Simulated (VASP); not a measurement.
# MgSe (Imm2) in VASP: further runs

The runs below take MgSe through single point, with PBEsol.

All numbers are computed with VASP 6.6.1; they aren't measurements. Logs are shortened: lines on timing, memory, paths and dates and some standing lists are left out, and cuts for length are marked.

## (1) The cell of the first run

Symmetry: Imm2, No. 44, orthorhombic system. Conventional cell: a = 4.196 Å, b = 4.240 Å, c = 5.898 Å, α = 90.00°, β = 90.00°, γ = 90.00°. Mg (site symmetry mm2) has 4 Se at 2.57 to 2.58 Å within 3.4 Å. Within 3.4 Å of Se (site symmetry mm2) lie 4 Mg at 2.57 to 2.58 Å.

## (2) Single point, PBEsol (strained cell)

File INCAR:

```
  ALGO = Normal
  EDIFF = 1E-6
  ENCUT = 600
  GGA = PS
  GGA_COMPAT = False
  ISIF = 2
  ISMEAR = 0
  LASPH = True
  LCHARG = True
  LELF = True
  LREAL = False
  LVHAR = True
  LWAVE = False
  NBANDS = 11
  NELM = 120
  PREC = Accurate
  SIGMA = 0.02
```

File KPOINTS:

```
k-points
0
Gamma
  6 6 6
```

File POSCAR:

```
MgSe
1.0
    0.0156836528      2.9825329618      2.9488705094
    2.9825329618      0.0156836528      2.9488705094
    2.9982166146      2.9982166146      0.0000000000
Mg Se
1 1
Direct
    0.0010688108      0.0010688108     -0.0010688108
    0.2489311892      0.2489311892      0.2510688108
```

Potentials or basis: VASP PAW PBE potentials, release 64 (Mg, Se).

Run with:

```
> cat potpaw_PBE.64/Mg/POTCAR potpaw_PBE.64/Se/POTCAR > POTCAR
> mpirun -np 1 vasp_std > vasp.out
```

OUTCAR:

```text
EDIFF = 1E-6
   ENCUT = 600
   GGA = PS
   ISIF = 2
   ISMEAR = 0
   LASPH = True
   LREAL = False
   NELM = 120
   PREC = Accurate

 ion  position               nearest neighbor table
   1  0.001  0.001  0.999-   2 2.57   2 2.57   2 2.58   2 2.58
   2  0.249  0.249  0.251-   1 2.57   1 2.57   1 2.58   1 2.58

  LATTYP: Found a body centered orthorhombic cell.
 ALAT       =     4.1957585303
 B/A-ratio  =     1.0105725982
 C/A-ratio  =     1.4056435746

  Lattice vectors:

 A1 = (   2.9825329618,   0.0156836528,  -2.9488705094)
 A2 = (  -2.9825329618,  -0.0156836528,  -2.9488705094)
 A3 = (   0.0156836528,   2.9825329618,   2.9488705094)

Analysis of symmetry for initial positions (statically):
=====================================================================
 Subroutine PRICEL returns:
 Original cell was already a primitive cell.

 Routine SETGRP: Setting up the symmetry group for a
 body centered orthorhombic supercell.

 Subroutine GETGRP returns: Found  4 space group operations
 (whereof  4 operations were pure point group operations)
 out of a pool of  8 trial point group operations.

The static configuration has the point symmetry C_2v.

Analysis of symmetry for dynamics (positions and initial velocities):
=====================================================================
 Subroutine PRICEL returns:
 Original cell was already a primitive cell.

 Routine SETGRP: Setting up the symmetry group for a
 body centered orthorhombic supercell.

 Subroutine GETGRP returns: Found  4 space group operations
 (whereof  4 operations were pure point group operations)
 out of a pool of  8 trial point group operations.

The dynamic configuration has the point symmetry C_2v.

 Subroutine INISYM returns: Found  4 space group operations
 (whereof  4 operations are pure point group operations),
 and found     1 'primitive' translations

----------------------------------------------------------------------------------------

                                     Primitive cell

  volume of cell :      52.4619

  direct lattice vectors                    reciprocal lattice vectors
     0.015683653  2.982532962  2.948870509    -0.168528950  0.168528950  0.169556445
     2.982532962  0.015683653  2.948870509     0.168528950 -0.168528950  0.169556445
     2.998216615  2.998216615  0.000000000     0.166765803  0.166765803 -0.169556445

  length of vectors
[... 82 lines left out ...]
   EDIFF  = 0.1E-05   stopping-criterion for ELM
   LREAL  =      F    real-space projection
[... 7 lines left out ...]
   TEBEG  =    0.0;   TEEND  =   0.0 temperature during run
   PSTRESS=    0.0 pullay stress
   NELECT =       8.0000    total number of electrons
   NUPDOWN=      -1.0000    fix difference up-down
   EMIN   =  10.00;   EMAX   =-10.00  energy-range for DOS
   EFERMI =   0.00;   METHOD = LEGACY
   ISMEAR =     0;   SIGMA  =   0.02  broadening in eV -4-tet -1-fermi 0-gaus
   EFERMI_NEDOS =   21; number of points for ismear=-14 and -15
   IALGO  =     38    algorithm
   IMIX   =      4    mixing-type and parameters
     AMIX     =   0.40;   BMIX     =  1.00
     AMIX_MAG =   1.60;   BMIX_MAG =  1.00
  volume/ion in A,a.u.               =      26.23       177.02
  Fermi-wavevector in a.u.,A,eV,Ry     =   0.874628  1.652807 10.408108  0.764974
  Thomas-Fermi vector in A             =   1.994186
   LORBIT       =      0    0 simple, 1 ext, 2 COOP (PROOUT), +10 PAW based schemes
   GGA     = PS    functional components
   LHFCALC =     F    Hartree Fock is set to
   AEXX    =    0.0000 exact exchange contribution
   IVDW    =     0    specifies the selected vdW correction
   LEPSILON=     F    determine dielectric tensor
   LRPA    =     F    only Hartree local field effects (RPA)
 non-spin polarized calculation
 Gauss-broadening in eV      SIGMA  =   0.02
  energy-cutoff  :      600.00
  volume of cell :       52.46
 maximum number of plane-waves:      1787
 NGX is ok and might be reduce to    36
   NGX = 17   NGY = 17   NGZ = 17

 number of electron       8.0000000 magnetization

 Free energy of the ion-electron system (eV)
  ---------------------------------------------------
  ext. energy  EPLUGINS =         0.00000000
  ---------------------------------------------------
  free energy    TOTEN  =        -8.00425508 eV

  energy without entropy =       -8.00425508  energy(sigma->0) =       -8.00425508

 E-fermi :   0.7316     XC(G=0):  -8.3622

 val. band max:        0.6171235784   @ k =   0.0000   0.0000   0.0000
 cond. band min:       3.1031681636   @ k =   0.0000   0.0000   0.0000
 fundamental gap:      2.4860445852
 Fermi energy:         0.7316319965

 k-point     1 :       0.0000    0.0000    0.0000
  band No.  band energies     occupation
      1     -11.0360      2.00000
      2       0.5535      2.00000
      3       0.6148      2.00000
      4       0.6171      2.00000
      5       3.1032      0.00000
      6       7.5910      0.00000
      7       7.6619      0.00000
      8       7.7191      0.00000
      9      10.7519      0.00000
     10      10.9387      0.00000
     11      12.1459      0.00000
[... 309 lines left out ...]
 k-point    24 :       0.5000    0.5000    0.1667
  band No.  band energies     occupation
      1     -10.3315      2.00000
      2      -2.1600      2.00000
      3      -0.9230      2.00000
      4      -0.3570      2.00000
      5       4.5616      0.00000
      6       6.1223      0.00000
      7       9.3161      0.00000
      8      10.1782      0.00000
      9      11.4083      0.00000
     10      13.4775      0.00000
     11      14.3768      0.00000

 [... further k-points ...]

------------------------ aborting loop because EDIFF is reached ----------------------------------------

  FORCE on cell =-STRESS in cart. coord.  units (eV):
  Direction    XX          YY          ZZ          XY          YZ          ZX
  --------------------------------------------------------------------------------------
  -------------------------------------------------------------------------------------
  Total       -0.0633802     -0.0633802     -0.0038333     -0.0746605      0.0000000      0.0000000
  in kB       -1.9356201     -1.9356201     -0.1170685     -2.2801191      0.0000000      0.0000000
  external PRESSURE =      -1.3294363 kB  Pullay stress =       0.0000000 kB

 VOLUME and BASIS-vectors are now :
 -----------------------------------------------------------------------------
  energy-cutoff  :      600.00
  volume of cell :       52.46
      direct lattice vectors                 reciprocal lattice vectors
     0.015683653  2.982532962  2.948870509    -0.168528950  0.168528950  0.169556445
     2.982532962  0.015683653  2.948870509     0.168528950 -0.168528950  0.169556445
     2.998216615  2.998216615  0.000000000     0.166765803  0.166765803 -0.169556445

 POSITION                                       TOTAL-FORCE (eV/Angst)
 -----------------------------------------------------------------------------------
      2.99822      2.99822      0.00630         0.000000      0.000000     -0.001552
      1.49911      1.49911      1.46813         0.000000      0.000000      0.001552
 -----------------------------------------------------------------------------------
    total drift:                                0.000000      0.000000      0.000045

  FREE ENERGIE OF THE ION-ELECTRON SYSTEM (eV)
  ---------------------------------------------------
  free  energy   TOTEN  =        -8.0042550778 eV

  energy  without entropy=       -8.0042550778  energy(sigma->0) =       -8.00425508
```

It took 15 s on 1 thread of Intel Xeon 6975P-C (Granite Rapids), shared host; peak memory 0.22 GiB.

Results:

| Item | Value |
| --- | --- |
| Free energy | -8.0043 eV |
| Pressure | -0.1 GPa |
| Band gap on the k mesh | 2.49 eV |

Levels at points of the mesh, in eV from the valence-band top:
```
           k point  band 1  band 2  band 3  band 4  band 5  band 6  band 7  band 8
(0.00, 0.00, 0.00)  -11.65   -0.06    0.00    0.00    2.49    6.97    7.04    7.10
(0.50, 0.00, 0.00)  -11.08   -3.26   -0.45   -0.37    4.09    6.73    6.88    7.99
(0.50, 0.50, 0.00)  -10.89   -2.96   -1.23   -1.14    3.25    4.74   10.67   11.12
(0.00, 0.00, 0.50)  -11.10   -3.29   -0.39   -0.36    4.14    6.84    6.89    8.00
(0.50, 0.00, 0.50)  -10.91   -3.01   -1.13   -1.12    3.27    4.82   10.53   11.08
```

Caveat: the cell differs from its parent crystal (strained cell); the PAW data sets were made with another functional, which shifts forces and pressure a little.

## (3) Single point, PBEsol (strained cell)

File INCAR:

```
SYSTEM = MgSe
PREC = Accurate
ENCUT = 600
EDIFF = 1E-6
ISMEAR = 0
SIGMA = 0.02
LREAL = .FALSE.
LASPH = .TRUE.
NELM = 120
ALGO = Normal
ISIF = 2
LWAVE = .FALSE.
LCHARG = .FALSE.
GGA = PS
NBANDS = 11
GGA_COMPAT = .FALSE.
```

File KPOINTS:

```
Automatic mesh
0
G
  6 6 6
  0 0 0
```

File POSCAR:

```
MgSe
1.0
    0.0144211665      2.9837954482      2.9464039608
    2.9837954482      0.0144211665      2.9464039608
    2.9982166146      2.9982166146     -0.0000000001
Mg Se
1 1
Direct
    0.0009878304      0.0009878304     -0.0009878304
    0.2490121696      0.2490121696      0.2509878304
```

Potentials or basis: VASP PAW PBE potentials, release 64 (Mg, Se).

Run with:

```
> cat potpaw_PBE.64/Mg/POTCAR potpaw_PBE.64/Se/POTCAR > POTCAR
> mpirun -np 1 vasp_std > vasp.out
```

Run time: 14 s. Hardware: 1 thread of Intel Xeon 6975P-C (Granite Rapids), shared host; peak memory 0.22 GiB.

Results (log left out):

- Free energy: -8.0043 eV
- Pressure: -0.1 GPa
- Band gap on the k mesh: 2.49 eV

Stress tensor (GPa, compression positive):
```
-0.20 -0.21  0.00
-0.21 -0.20  0.00
 0.00  0.00  0.00
```

Levels at points of the mesh, in eV from the valence-band top:
| k point | band 2 | band 3 | band 4 | band 5 | band 6 | band 7 |
| --- | --- | --- | --- | --- | --- | --- |
| (0.00, 0.00, 0.00) | -0.06 | 0.00 | 0.00 | 2.49 | 6.98 | 7.05 |
| (0.50, 0.00, 0.00) | -3.27 | -0.45 | -0.36 | 4.09 | 6.73 | 6.89 |
| (0.50, 0.50, 0.00) | -2.95 | -1.23 | -1.14 | 3.25 | 4.73 | 10.67 |
| (0.00, 0.00, 0.50) | -3.28 | -0.39 | -0.36 | 4.13 | 6.83 | 6.90 |
| (0.50, 0.00, 0.50) | -3.01 | -1.13 | -1.12 | 3.27 | 4.82 | 10.53 |

Caveat: the cell differs from its parent crystal (strained cell); the PAW data sets were made with another functional, which shifts forces and pressure a little.

(Part 1 of 2 ends here.)
